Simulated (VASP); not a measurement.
# Al18H in VASP: notebook, part 2 of 2

VASP 6.6.1. Earlier steps stand in the parts before.

### 3 Single point, PBE

Input file INCAR:

```
SYSTEM = Al18H
ALGO = Normal
DIPOL = 0.5 0.5 0.324
EDIFF = 1E-7
ENCUT = 520
GGA = PE
IDIPOL = 3
ISIF = 2
ISMEAR = 0
LASPH = .True.
LCHARG = .True.
LDIPOL = .True.
LELF = .True.
LREAL = Auto
LVACPOTAV = .True.
LVHAR = .True.
LWAVE = .False.
NBANDS = 42
NELM = 80
PREC = Accurate
SIGMA = 0.1
```

Input file KPOINTS:

```
k-points
0
Gamma
  5 3 1
  0 0 0
```

Input file POSCAR:

```
Al18H
1.0
    5.7070863110      0.0000000000      0.0000000000
   -1.4267715777      9.7014842373      0.0000000000
    0.0000000000      0.0000000000     20.2903703481
Al H
18 1
Direct
    0.2662216041      0.0648864163      0.1971378507
    0.7662216041      0.0648864163      0.1971378507
    0.3354806058      0.3419224231      0.2462112388
    0.8354806058      0.3419224231      0.2462112388
    0.1493324061      0.5973296244      0.2560259164
    0.6493324061      0.5973296244      0.2560259164
    0.4631842064      0.8527368258      0.2658405941
    0.9631842064      0.8527368258      0.2658405941
    0.0319772070      0.1277109165      0.3154271774
    0.5319772070      0.1277109165      0.3154271774
    0.0997917582      0.4042231291      0.3707799915
    0.5997917582      0.4042231291      0.3707799915
    0.4144000518      0.6596656508      0.3785021759
    0.9144000518      0.6596656508      0.3785021759
    0.2263076905      0.9110819252      0.3874246333
    0.7263076905      0.9110819252      0.3874246333
    0.2962427210      0.1814071991      0.4332286793
    0.7962427210      0.1814071991      0.4332286793
    0.4212427210      0.6814071991      0.4581140739
```

Potentials or basis: VASP PAW PBE potentials, release 64 (Al, H).

Run with:

```
$ cat potpaw_PBE.64/Al/POTCAR potpaw_PBE.64/H/POTCAR > POTCAR
$ mpirun -np 1 vasp_std > vasp.out
```

It took 19 min on 1 thread of Intel Xeon 6975P-C (Granite Rapids), shared host; peak memory 1.1 GiB.

The run converged. Its results:

```yaml
Free_energy: -64.1769 eV
Largest_force: 0.233 eV/Å
Band_gap_on_the_k_mesh: zero (an odd number of electrons rules out a gap without spin polarisation)
```

Forces in eV/Å, atoms in the order of the input:
```
Al  -0.066  0.204  0.047
Al   0.059  0.182  0.018
Al   0.014 -0.057  0.022
Al  -0.016  0.100  0.030
Al  -0.066 -0.064  0.069
Al   0.067 -0.078  0.092
Al   0.004 -0.172  0.018
Al  -0.007 -0.073 -0.127
Al   0.019 -0.023  0.023
Al  -0.011  0.107 -0.015
Al  -0.062 -0.098 -0.082
Al   0.068 -0.112 -0.082
Al  -0.011 -0.111  0.146
Al   0.001  0.052 -0.107
Al  -0.180  0.142 -0.036
Al   0.182  0.128 -0.059
Al   0.002 -0.022  0.033
Al   0.003 -0.016  0.008
H    0.002 -0.089  0.002
```

Levels at points of the mesh, in eV from the Fermi level:
```csv
k point,band 23,band 24,band 25,band 26,band 27,band 28,band 29,band 30,band 31,band 32
"(0.00, 0.00, 0.00)",-1.48,-1.19,-1.08,-1.02,-0.76,-0.59,-0.28,0.00,0.31,0.96
```

### 4 Single point, PBE

Input file INCAR:

```
  PREC = Accurate
  ENCUT = 520
  EDIFF = 1E-6
  ISMEAR = 0
  SIGMA = 0.1
  LREAL = Auto
  LASPH = True
  NELM = 60
  ALGO = Normal
  ISIF = 2
  LWAVE = False
  LCHARG = False
  LDIPOL = True
  IDIPOL = 3
  DIPOL = 0.5 0.5 0.324
  GGA = PE
  NBANDS = 42
```

Input file KPOINTS:

```
Automatic mesh
0
Gamma
  5 3 1
```

POSCAR, as its differences from that of step 3:

```diff
@@ -26,2 +26,2 @@
     0.7962427210      0.1814071991      0.4332286793
-    0.4212427210      0.6814071991      0.4581140739
+    0.5462427210      0.4314071991      0.4495750260
```

Run with:

```
$ cat potpaw_PBE.64/Al/POTCAR potpaw_PBE.64/H/POTCAR > POTCAR
$ mpirun -np 1 vasp_std > vasp.out
```

Run time: 15 min. Hardware: 1 thread of Intel Xeon 6975P-C (Granite Rapids), shared host; peak memory 1.1 GiB.

The run converged. Its results:

| Item | Value |
| --- | --- |
| Free energy | -63.9357 eV |
| Largest force | 0.273 eV/Å |
| Band gap on the k mesh | zero (an odd number of electrons rules out a gap without spin polarisation) |

Forces on the atoms (eV/Å):
```
Al  -0.074  0.148  0.021
Al   0.052  0.141  0.000
Al  -0.052  0.066  0.098
Al   0.094  0.058  0.052
Al  -0.066  0.007 -0.013
Al   0.062 -0.108  0.165
Al  -0.001 -0.123 -0.127
Al  -0.012 -0.058 -0.128
Al  -0.004 -0.075  0.002
Al  -0.046  0.029  0.113
Al  -0.228 -0.043 -0.144
Al   0.164  0.034 -0.018
Al  -0.129  0.110  0.000
Al   0.139  0.034 -0.076
Al   0.027 -0.011 -0.032
Al  -0.011  0.011 -0.017
Al   0.020 -0.116  0.094
Al   0.068 -0.118  0.008
H   -0.003  0.013  0.003
```

Levels at points of the mesh, in eV from the Fermi level:
| k point | band 25 | band 26 | band 27 | band 28 | band 29 | band 30 |
| --- | --- | --- | --- | --- | --- | --- |
| (0.00, 0.00, 0.00) | -1.08 | -0.97 | -0.81 | -0.59 | -0.28 | 0.08 |

### 5 Single point, PBE

Input file INCAR:

```
SYSTEM = Al18H
PREC = Accurate ; ENCUT = 520
EDIFF = 1E-6 ; ISMEAR = 0
SIGMA = 0.1 ; LREAL = Auto
LASPH = .True. ; NELM = 100
ALGO = Normal ; ISIF = 2
LWAVE = .False. ; LCHARG = .False.
LDIPOL = .True. ; IDIPOL = 3
DIPOL = 0.5 0.5 0.327 ; GGA = PE
NBANDS = 42
```

Input file KPOINTS:

```
Automatic mesh
0
Gamma
  5 3 1
  0 0 0
```

POSCAR, as its differences from that of step 4:

```diff
@@ -26,2 +26,2 @@
     0.7962427210      0.1814071991      0.4332286793
-    0.5462427210      0.4314071991      0.4495750260
+    0.6712427210      0.1814071991      0.5052859592
```

Run with:

```
$ cat potpaw_PBE.64/Al/POTCAR potpaw_PBE.64/H/POTCAR > POTCAR
$ mpirun -np 1 vasp_std > vasp.out
```

It took 15 min on 1 thread of Intel Xeon 6975P-C (Granite Rapids), shared host; peak memory 1.1 GiB.

It converged, with:

```
Free energy            : -64.3992 eV
Largest force          : 0.298 eV/Å
Band gap on the k mesh : zero (an odd number of electrons rules out a gap without spin polarisation)
```

Forces in eV/Å, atoms in the order of the input:
```
Al  -0.160  0.120 -0.113
Al   0.162  0.160  0.038
Al   0.012 -0.004  0.087
Al   0.023  0.045  0.038
Al  -0.012 -0.009 -0.006
Al   0.006 -0.044  0.036
Al  -0.022 -0.102 -0.073
Al  -0.037 -0.058 -0.124
Al   0.144 -0.028 -0.055
Al  -0.152  0.044  0.204
Al  -0.067 -0.078  0.018
Al   0.001 -0.029 -0.056
Al  -0.006  0.001 -0.026
Al  -0.001 -0.008  0.011
Al  -0.001  0.061  0.064
Al   0.061 -0.134 -0.019
Al  -0.206 -0.016 -0.078
Al   0.282  0.082  0.053
H   -0.027 -0.003  0.001
```

Levels at points of the mesh, in eV from the Fermi level:
```
           k point  band 26  band 27  band 28  band 29  band 30  band 31
(0.00, 0.00, 0.00)    -0.99    -0.66    -0.58    -0.54     0.03     0.32
```

### 6 Relaxation of the atoms, PBE

Input file INCAR:

```
SYSTEM = Al18H
PREC = Accurate ; ENCUT = 520
EDIFF = 1E-7 ; ISMEAR = 0
SIGMA = 0.1 ; LREAL = Auto
LASPH = .TRUE. ; NELM = 100
ALGO = Normal ; ISIF = 2
LWAVE = .FALSE. ; LCHARG = .FALSE.
LDIPOL = .TRUE. ; IDIPOL = 3
DIPOL = 0.5 0.5 0.325 ; GGA = PE
IBRION = 2 ; NSW = 36
EDIFFG = -0.025 ; KPAR = 2
```

Input file KPOINTS:

```
regular mesh
0
G
  5 3 1
  0 0 0
```

Input file POSCAR:

```
Al18H
1.0
    5.7070863110      0.0000000000      0.0000000000
   -1.4267715777      9.7014842373      0.0000000000
    0.0000000000      0.0000000000     20.2903703481
Al H
18 1
Selective dynamics
Direct
    0.2662216041      0.0648864163      0.1971378507  F F F
    0.7662216041      0.0648864163      0.1971378507  F F F
    0.3354806058      0.3419224231      0.2462112388  F F F
    0.8354806058      0.3419224231      0.2462112388  F F F
    0.1493324061      0.5973296244      0.2560259164  F F F
    0.6493324061      0.5973296244      0.2560259164  F F F
    0.4631842064      0.8527368258      0.2658405941  F F F
    0.9631842064      0.8527368258      0.2658405941  F F F
    0.0319772070      0.1277109165      0.3154271774  F F F
    0.5319772070      0.1277109165      0.3154271774  F F F
    0.0997917582      0.4042231291      0.3707799915  F F F
    0.5997917582      0.4042231291      0.3707799915  F F F
    0.4144000518      0.6596656508      0.3785021759  F F F
    0.9144000518      0.6596656508      0.3785021759  F F F
    0.2263076905      0.9110819252      0.3874246333  F F F
    0.7263076905      0.9110819252      0.3874246333  F F F
    0.2962427210      0.1814071991      0.4332286793  F F F
    0.7962427210      0.1814071991      0.4332286793  F F F
    0.6712427210      0.9314071991      0.4657946363  F F T
```

Potentials or basis: VASP PAW PBE potentials, release 64 (Al, H).

Run with:

```
$ cat potpaw_PBE.64/Al/POTCAR potpaw_PBE.64/H/POTCAR > POTCAR
$ mpirun -np 2 vasp_std > vasp.out
```

Wall time 7.5 min (2 MPI ranks of Intel Xeon 6975P-C (Granite Rapids), shared host); peak memory 1.2 GiB.

Results (log left out):

```
Free energy               : -64.2234 eV
Energy gained by relaxing : 0.0 meV/atom
Ionic steps               : 3
Band gap on the k mesh    : zero (an odd number of electrons rules out a gap without spin polarisation)
```

The path:
```
step  energy change (eV)  largest force on free atoms (eV/Å)  pressure (GPa)
   1              0.0000                              0.0497           -1.12
   2             -0.0001                              0.0276           -1.13
   3             -0.0001                              0.0004           -1.13
```

Final structure:
```
Al H
1.0
     5.70709    0.00000    0.00000
    -1.42677    9.70148    0.00000
     0.00000    0.00000   20.29037
Al H
18 1
Direct
  0.26622 0.06489 0.19714
  0.76622 0.06489 0.19714
  0.33548 0.34192 0.24621
  0.83548 0.34192 0.24621
  0.14933 0.59733 0.25603
  0.64933 0.59733 0.25603
  0.46318 0.85274 0.26584
  0.96318 0.85274 0.26584
  0.03198 0.12771 0.31543
  0.53198 0.12771 0.31543
  0.09979 0.40422 0.37078
  0.59979 0.40422 0.37078
  0.41440 0.65967 0.37850
  0.91440 0.65967 0.37850
  0.22631 0.91108 0.38742
  0.72631 0.91108 0.38742
  0.29624 0.18141 0.43323
  0.79624 0.18141 0.43323
  0.67124 0.93141 0.46606
```

Levels at points of the mesh, in eV from the Fermi level:
| k point | band 24 | band 25 | band 26 | band 27 | band 28 | band 29 | band 30 | band 31 | band 32 | band 33 |
| --- | --- | --- | --- | --- | --- | --- | --- | --- | --- | --- |
| (0.00, 0.00, 0.00) | -1.33 | -1.06 | -0.92 | -0.64 | -0.59 | -0.51 | 0.05 | 0.55 | 1.08 | 1.37 |

### 7 The runs side by side

| task | cell | atoms held along some axes (from 0) | gap on the mesh (eV) | largest force (eV/Å) |
| --- | --- | --- | --- | --- |
| single point | as given, atomic positions A | - | none | 0.28 |
| single point | as given, atomic positions B | - | none | 0.23 |
| single point | as given, atomic positions C | - | none | 0.27 |
| single point | as given, atomic positions D | - | none | 0.30 |
| relaxation of the atoms | atoms relaxed, atomic positions E | atom 18 along a and b | none | - |

Alike in all rows: level PBE; potentials or basis VASP PAW PBE potentials, release 64 (Al, H); no spin polarisation; k mesh 5 × 3 × 1; cutoff (eV) 520; smearing gaussian 0.1 eV.

Absolute energies hang on the potentials; compare differences alone.
